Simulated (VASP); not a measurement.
Wanted: the native input for a VASP 6.6.1 run.

| Property | Result |
| --- | --- |
| Task | single point |
| Functional | PBE |
| Potentials or basis | VASP PAW PBE potentials, release 64 (Bi_d, C) |
| Cutoff | 600 eV |
| k mesh | 6 × 6 × 6 |
| Occupations | gaussian, width 0.1 eV |
| Spin | no spin polarisation |
| Dipole correction | no |
| Further INCAR settings | ALGO = Normal; EDIFF = 1e-06; NBANDS = 16 |

The structure of BiC lies in POSCAR:

```
BiC
1.0
    3.4479211273      0.0000000000      0.0000000000
   -1.7239605637      2.9859872865      0.0000000000
    0.0000000000      0.0000000000      3.3629250267
Bi C
1 1
Direct
    0.0000000000      0.0000000000      0.0000000000
    0.6666666667      0.3333333333      0.5000000000
```

One way to write it, as run:

INCAR

```
SYSTEM = BiC
ALGO = Normal
EDIFF = 1E-6
ENCUT = 600
GGA = PE
GGA_COMPAT = .False.
ISIF = 2
ISMEAR = 0
LASPH = .True.
LCHARG = .False.
LREAL = .False.
LWAVE = .False.
NBANDS = 16
NELM = 120
PREC = Accurate
SIGMA = 0.1
```

KPOINTS

```
k-points
0
Gamma
  6 6 6
  0 0 0
```

Potentials or basis: VASP PAW PBE potentials, release 64 (Bi_d, C).

Command:

```bash
$ cat potpaw_PBE.64/Bi_d/POTCAR potpaw_PBE.64/C/POTCAR > POTCAR
$ mpirun -np 1 vasp_std > vasp.out
```

It gave:

```json
{
 "Pressure": "1.0 GPa",
 "Band gap on the k mesh": "zero (an odd number of electrons rules out a gap without spin polarisation)"
}
```

Caveat: the stress differs along the axes, from -6 to 5 GPa; spin-orbit coupling is left out, which moves the levels of the heavy elements; an odd number of electrons without spin polarisation forces a metal; a magnetic or distorted state may lie lower.

Wall time 21 s on 1 thread of Intel Xeon 8259CL (shared host), peak memory 0.16 GiB.
